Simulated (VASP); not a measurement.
# MoS2 (P6_3/mmc) in VASP: notebook

Runs on MoS2. Level: PBE+D3(BJ). Tasks: single point.

Everything below comes from runs of VASP 6.6.1. Logs are shortened: lines on timing, memory, paths and dates and some standing lists are left out, and cuts for length are marked.

## (1) The cell of the first run

It takes space group P6_3/mmc (No. 194, hexagonal). Conventional cell: a = 3.149 Å, b = 3.149 Å, c = 12.093 Å, α = 90.00°, β = 90.00°, γ = 120.00°. Mo (site symmetry -6m2) has 6 S at 2.40 Å and 6 Mo at 3.15 Å within 3.2 Å. Within 3.2 Å of S (site symmetry 3m) lie 3 Mo at 2.40 Å and 7 S at 3.13 to 3.15 Å.

## (2) Single point, PBE+D3(BJ)

INCAR reads:

```
ALGO = Normal
EDIFF = 1E-6
ENCUT = 500
GGA = PE
GGA_COMPAT = F
ISIF = 2
ISMEAR = 0
IVDW = 12
LASPH = T
LCHARG = F
LREAL = F
LWAVE = F
NBANDS = 35
NELM = 120
PREC = Accurate
SIGMA = 0.02
```

KPOINTS reads:

```
k-points
0
Gamma
  12 12 2
```

POSCAR reads:

```
MoS2
1.0
    3.1493572182      0.0000000028      0.0000000000
   -1.5746786116      2.7274233552      0.0000000000
    0.0000000000      0.0000000000     12.0931896903
Mo S
2 4
Direct
    0.6666666667      0.3333333333      0.2500000000
    0.3333333333      0.6666666667      0.7500000000
    0.6666666667      0.3333333333      0.6205177113
    0.3333333333      0.6666666667      0.3794822887
    0.6666666667      0.3333333333      0.8794822887
    0.3333333333      0.6666666667      0.1205177113
```

Potentials or basis: VASP PAW PBE potentials, release 64 (Mo_sv, S).

Command:

```console
$ cat potpaw_PBE.64/Mo_sv/POTCAR potpaw_PBE.64/S/POTCAR > POTCAR
$ mpirun -np 1 vasp_std > vasp.out
```

OUTCAR:

```text
EDIFF = 1E-6
   ENCUT = 500
   GGA = PE
   ISIF = 2
   ISMEAR = 0
   IVDW = 12
   LASPH = T
   LREAL = F
   NELM = 120
   PREC = Accurate
 IVDW          = 12

 ion  position               nearest neighbor table
   1  0.667  0.333  0.250-   4 2.40   6 2.40   4 2.40   6 2.40   4 2.40   6 2.40
   2  0.333  0.667  0.750-   3 2.40   5 2.40   3 2.40   5 2.40   3 2.40   5 2.40
   3  0.667  0.333  0.621-   2 2.40   2 2.40   2 2.40
   4  0.333  0.667  0.379-   1 2.40   1 2.40   1 2.40
   5  0.667  0.333  0.879-   2 2.40   2 2.40   2 2.40
   6  0.333  0.667  0.121-   1 2.40   1 2.40   1 2.40

  LATTYP: Found a hexagonal cell.
 ALAT       =     3.1493572182
 C/A-ratio  =     3.8398913977

  Lattice vectors:

 A1 = (   3.1493572182,   0.0000000028,   0.0000000000)
 A2 = (  -1.5746786116,   2.7274233552,   0.0000000000)
 A3 = (   0.0000000000,   0.0000000000,  12.0931896903)

Analysis of symmetry for initial positions (statically):
=====================================================================
 Subroutine PRICEL returns:
 Original cell was already a primitive cell.

 Routine SETGRP: Setting up the symmetry group for a
 hexagonal supercell.

 Subroutine GETGRP returns: Found 24 space group operations
 (whereof 12 operations were pure point group operations)
 out of a pool of 24 trial point group operations.

The static configuration has the point symmetry D_3d.
 The point group associated with its full space group is D_6h.

Analysis of symmetry for dynamics (positions and initial velocities):
=====================================================================
 Subroutine PRICEL returns:
 Original cell was already a primitive cell.

 Routine SETGRP: Setting up the symmetry group for a
 hexagonal supercell.

 Subroutine GETGRP returns: Found 24 space group operations
 (whereof 12 operations were pure point group operations)
 out of a pool of 24 trial point group operations.

The dynamic configuration has the point symmetry D_3d.
 The point group associated with its full space group is D_6h.

 Subroutine INISYM returns: Found 24 space group operations
 (whereof 12 operations are pure point group operations),
 and found     1 'primitive' translations

----------------------------------------------------------------------------------------

                                     Primitive cell

  volume of cell :     103.8760

  direct lattice vectors                    reciprocal lattice vectors
     3.149357218  0.000000003  0.000000000     0.317525111  0.183323209  0.000000000
    -1.574678612  2.727423355  0.000000000    -0.000000000  0.366646417  0.000000000
     0.000000000  0.000000000 12.093189690     0.000000000  0.000000000  0.082691170

  length of vectors
     3.149357218  3.149357218 12.093189690     0.366646417  0.366646417  0.082691170

  position of ions in fractional coordinates (direct lattice)
     0.666666667  0.333333333  0.250000000
     0.333333333  0.666666667  0.750000000
     0.666666667  0.333333333  0.620517711
     0.333333333  0.666666667  0.379482289
     0.666666667  0.333333333  0.879482289
     0.333333333  0.666666667  0.120517711

  ion indices of the primitive-cell ions
   primitive index   ion index
                 1           1
                 2           2
                 3           3
                 4           4
                 5           5
                 6           6

----------------------------------------------------------------------------------------

 KPOINTS: k-points

Automatic generation of k-mesh.
 Grid dimensions read from file:
 generate k-points for:   12   12    2

 Generating k-lattice:

  Cartesian coordinates                     Fractional coordinates (reciprocal lattice)
     0.026460426  0.015276934  0.000000000     0.083333333 -0.000000000  0.000000000
    -0.000000000  0.030553868  0.000000000     0.000000000  0.083333333  0.000000000
     0.000000000  0.000000000  0.041345585     0.000000000  0.000000000  0.500000000

  Length of vectors
     0.030553868  0.030553868  0.041345585

  Shift w.r.t. Gamma in fractional coordinates (k-lattice)
     0.000000000  0.000000000  0.000000000

 Subroutine IBZKPT returns following result:
 ===========================================

 Found     38 irreducible k-points:

 Following reciprocal coordinates:
            Coordinates               Weight
  0.000000  0.000000  0.000000      1.000000
  0.083333  0.000000  0.000000      6.000000
  0.166667  0.000000  0.000000      6.000000
  0.250000  0.000000  0.000000      6.000000
  0.333333  0.000000  0.000000      6.000000
  0.416667  0.000000  0.000000      6.000000
[... 16 lines left out ...]
  0.250000  0.000000  0.500000      6.000000
  0.333333  0.000000  0.500000      6.000000
 [... further k-points ...]
   k-points           NKPTS =     38   k-points in BZ     NKDIM =     38   number of bands    NBANDS=     35
   number of dos      NEDOS =    301   number of ions     NIONS =      6
   total plane-waves  NPLWV =  51840
   dimension x,y,z NGX =    24 NGY =   24 NGZ =   90
   dimension x,y,z NGXF=    48 NGYF=   48 NGZF=  180
   ions per type =               2   4
   NGX,Y,Z   is equivalent  to a cutoff of  12.67, 12.67, 12.37 a.u.
   NGXF,Y,Z  is equivalent  to a cutoff of  25.34, 25.34, 24.74 a.u.
 SYSTEM =  unknown system
   PREC   = accura    normal or accurate (medium, high low for compatibility)
   ISTART =      0    job   : 0-new  1-cont  2-samecut
   ICHARG =      2    charge: 1-file 2-atom 10-const
   ISPIN  =      1    spin polarized calculation?
   LNONCOLLINEAR =      F non collinear calculations
   LSORBIT =      F    spin-orbit coupling
   LASPH  =      T    aspherical Exc in radial PAW
   ENCUT  =  500.0 eV  36.75 Ry    6.06 a.u.   5.74  5.74 22.05*2*pi/ulx,y,z
   NELM   =    120;   NELMIN=  2; NELMDL= -5     # of ELM steps
   EDIFF  = 0.1E-05   stopping-criterion for ELM
   LREAL  =      F    real-space projection
   EDIFFG = 0.1E-04   stopping-criterion for IOM
   NSW    =      0    number of steps for IOM
   IBRION =     -1    ionic relax: 0-MD 1-quasi-New 2-CG
   NFREE  =      0    steps in history (QN), initial steepest desc. (CG)
   ISIF   =      2    stress and relaxation
   ISYM   =      2    0-nonsym 1-usesym 2-fastsym
   POTIM  = 0.5000    time-step for ionic-motion
   TEBEG  =    0.0;   TEEND  =   0.0 temperature during run
   PSTRESS=    0.0 pullay stress
   NELECT =      52.0000    total number of electrons
   NUPDOWN=      -1.0000    fix difference up-down
   EMIN   =  10.00;   EMAX   =-10.00  energy-range for DOS
   EFERMI =   0.00;   METHOD = LEGACY
   ISMEAR =     0;   SIGMA  =   0.02  broadening in eV -4-tet -1-fermi 0-gaus
   EFERMI_NEDOS =   21; number of points for ismear=-14 and -15
   IALGO  =     38    algorithm
   IMIX   =      4    mixing-type and parameters
     AMIX     =   0.40;   BMIX     =  1.00
     AMIX_MAG =   1.60;   BMIX_MAG =  1.00
  volume/ion in A,a.u.               =      17.31       116.83
  Fermi-wavevector in a.u.,A,eV,Ry     =   1.299883  2.456422 22.989697  1.689695
  Thomas-Fermi vector in A             =   2.431118
   LORBIT       =      0    0 simple, 1 ext, 2 COOP (PROOUT), +10 PAW based schemes
   GGA     = PE    functional components
   LHFCALC =     F    Hartree Fock is set to
   AEXX    =    0.0000 exact exchange contribution
   IVDW    =    12    specifies the selected vdW correction
   LEPSILON=     F    determine dielectric tensor
   LRPA    =     F    only Hartree local field effects (RPA)
 non-spin polarized calculation
 Gauss-broadening in eV      SIGMA  =   0.02
  energy-cutoff  :      500.00
  volume of cell :      103.88
 maximum number of plane-waves:      2660
 NGX is ok and might be reduce to    24

 number of electron      52.0000003 magnetization

 Free energy of the ion-electron system (eV)
  ---------------------------------------------------
  ext. energy  EPLUGINS =         0.00000000
  ---------------------------------------------------
  free energy    TOTEN  =       -43.54546901 eV

  energy without entropy =      -43.54546901  energy(sigma->0) =      -43.54546901

 E-fermi :   8.0429     XC(G=0): -11.0128

 val. band max:        7.9420236865   @ k =   0.0000   0.0000   0.0000
 cond. band min:       8.7436010983   @ k =   0.1667   0.1667   0.0000
 fundamental gap:      0.8015774118
 Fermi energy:         8.0429398270

 k-point     1 :       0.0000    0.0000    0.0000
  band No.  band energies     occupation
      1     -53.5947      2.00000
      2     -53.5947      2.00000
      3     -27.7584      2.00000
      4     -27.7583      2.00000
      5     -27.5170      2.00000
      6     -27.5170      2.00000
[... 27 lines left out ...]
     34      10.3972      0.00000
     35      13.5830      0.00000

 k-point     2 :       0.0833    0.0000    0.0000
  band No.  band energies     occupation
      1     -53.5918      2.00000
      2     -53.5918      2.00000
      3     -27.7528      2.00000
      4     -27.7527      2.00000
      5     -27.5455      2.00000
      6     -27.5455      2.00000
[... 27 lines left out ...]
     34      10.2914      0.00000
     35      14.0919      0.00000

 k-point     3 :       0.1667    0.0000    0.0000
  band No.  band energies     occupation
      1     -53.5840      2.00000
      2     -53.5840      2.00000
      3     -27.7375      2.00000
      4     -27.7374      2.00000
      5     -27.6227      2.00000
      6     -27.6227      2.00000
[... 27 lines left out ...]
     34      10.7423      0.00000
     35      15.1030      0.00000

 k-point     4 :       0.2500    0.0000    0.0000
  band No.  band energies     occupation
      1     -53.5732      2.00000
      2     -53.5732      2.00000
      3     -27.7267      2.00000
      4     -27.7267      2.00000
      5     -27.7165      2.00000
      6     -27.7164      2.00000
[... 27 lines left out ...]
     34      11.2266      0.00000
     35      15.3794      0.00000

 k-point     5 :       0.3333    0.0000    0.0000
  band No.  band energies     occupation
      1     -53.5624      2.00000
      2     -53.5624      2.00000
      3     -27.8290      2.00000
      4     -27.8290      2.00000
      5     -27.6954      2.00000
      6     -27.6953      2.00000
[... 638 lines left out ...]
 k-point    22 :       0.1667    0.0000    0.5000
  band No.  band energies     occupation
      1     -53.5840      2.00000
      2     -53.5840      2.00000
      3     -27.7375      2.00000
      4     -27.7375      2.00000
      5     -27.6227      2.00000
      6     -27.6227      2.00000
[... 27 lines left out ...]
     34      10.6731      0.00000
     35      15.1954      0.00000

 k-point    23 :       0.2500    0.0000    0.5000
  band No.  band energies     occupation
      1     -53.5732      2.00000
      2     -53.5732      2.00000
      3     -27.7267      2.00000
      4     -27.7267      2.00000
      5     -27.7165      2.00000
      6     -27.7165      2.00000
[... 27 lines left out ...]
     34      11.0932      0.00000
     35      15.3102      0.00000

 k-point    24 :       0.3333    0.0000    0.5000
  band No.  band energies     occupation
      1     -53.5624      2.00000
      2     -53.5624      2.00000
      3     -27.8290      2.00000
      4     -27.8290      2.00000
      5     -27.6954      2.00000
      6     -27.6954      2.00000
[... 27 lines left out ...]
     34      11.3892      0.00000
     35      14.5753      0.00000

 [... further k-points ...]

------------------------ aborting loop because EDIFF is reached ----------------------------------------

 Edisp (eV)   -2.62430

 E8    (eV) :    -1.0582

  FORCE on cell =-STRESS in cart. coord.  units (eV):
  Direction    XX          YY          ZZ          XY          YZ          ZX
  --------------------------------------------------------------------------------------
  -------------------------------------------------------------------------------------
  Total      -0.08749    -0.08749    -0.13081     0.00000     0.00000     0.00000
  in kB      -1.34942    -1.34942    -2.01761     0.00000     0.00000     0.00000
  external pressure =       -1.57 kB  Pullay stress =        0.00 kB

 VOLUME and BASIS-vectors are now :
 -----------------------------------------------------------------------------
  energy-cutoff  :      500.00
  volume of cell :      103.88
      direct lattice vectors                 reciprocal lattice vectors
     3.149357218  0.000000003  0.000000000     0.317525111  0.183323209  0.000000000
    -1.574678612  2.727423355  0.000000000    -0.000000000  0.366646417  0.000000000
     0.000000000  0.000000000 12.093189690     0.000000000  0.000000000  0.082691170

 POSITION                                       TOTAL-FORCE (eV/Angst)
 -----------------------------------------------------------------------------------
      1.57468      0.90914      3.02330         0.000000     -0.000000      0.000000
     -0.00000      1.81828      9.06989        -0.000000      0.000000      0.000000
      1.57468      0.90914      7.50404        -0.000000      0.000000      0.013580
     -0.00000      1.81828      4.58915        -0.000000     -0.000000     -0.013580
      1.57468      0.90914     10.63575        -0.000000      0.000000     -0.013580
     -0.00000      1.81828      1.45744        -0.000000     -0.000000      0.013580
 -----------------------------------------------------------------------------------
    total drift:                               -0.000000      0.000000     -0.000000

  FREE ENERGIE OF THE ION-ELECTRON SYSTEM (eV)
  ---------------------------------------------------
  free  energy   TOTEN  =       -46.1697670457 eV

  energy  without entropy=      -46.1697670457  energy(sigma->0) =      -46.16976705
```

It took 2.1 min on 1 thread of Intel Xeon (Emerald Rapids), shared host; peak memory 0.28 GiB.

What came out:

```yaml
Free_energy: -46.1698 eV
Pressure: -0.2 GPa
Largest_force: 0.014 eV/Å
Band_gap_on_the_k_mesh: 0.80 eV (least direct gap 1.70 eV)
Dispersion_energy_per_atom: -0.437 eV
```

Forces in eV/Å, atoms in the order of the input:
```
Mo   0.000  0.000  0.000
Mo   0.000  0.000  0.000
S    0.000  0.000  0.014
S    0.000  0.000 -0.014
S    0.000  0.000 -0.014
S    0.000  0.000  0.014
```

## (3) Single point, PBE+D3(BJ)

INCAR reads:

```
SYSTEM = MoS2
PREC = Accurate
ENCUT = 500
EDIFF = 1E-6
ISMEAR = 0
SIGMA = 0.02
LREAL = .False.
LASPH = .True.
NELM = 120
ALGO = Normal
ISIF = 2
LWAVE = .False.
LCHARG = .False.
GGA = PE
IVDW = 12
NBANDS = 35
GGA_COMPAT = .False.
```

KPOINTS reads:

```
Automatic mesh
0
Gamma
  12 12 4
  0 0 0
```

POSCAR is that of step 2.

Potentials or basis: VASP PAW PBE potentials, release 64 (Mo_sv, S).

Command:

```console
$ cat potpaw_PBE.64/Mo_sv/POTCAR potpaw_PBE.64/S/POTCAR > POTCAR
$ mpirun -np 1 vasp_std > vasp.out
```

Wall time 2.7 min (1 thread of Intel Xeon (Emerald Rapids), shared host); peak memory 0.32 GiB.

The run converged. Its results:

```yaml
Free_energy: -46.1700 eV
Pressure: -0.2 GPa
Largest_force: 0.013 eV/Å
Band_gap_on_the_k_mesh: 0.80 eV (least direct gap 1.70 eV)
Dispersion_energy_per_atom: -0.437 eV
```

Forces in eV/Å, atoms in the order of the input:
```
Mo   0.000  0.000  0.000
Mo   0.000  0.000  0.000
S    0.000  0.000  0.013
S    0.000  0.000 -0.013
S    0.000  0.000 -0.013
S    0.000  0.000  0.013
```

Levels at points of the mesh, in eV from the valence-band top:
```
           k point  band 23  band 24  band 25  band 26  band 27  band 28  band 29  band 30
(0.00, 0.00, 0.00)    -2.15    -1.27    -1.11     0.00     2.09     2.09     2.13     2.13
(0.50, 0.00, 0.00)    -1.78    -1.52    -1.48    -1.33     1.62     1.68     2.00     2.31
(0.00, 0.00, 0.50)    -2.18    -2.18    -0.27    -0.27     2.10     2.10     2.10     2.10
(0.50, 0.00, 0.50)    -1.65    -1.65    -1.40    -1.40     1.65     1.65     2.17     2.17
```

A k mesh can miss the band edges.
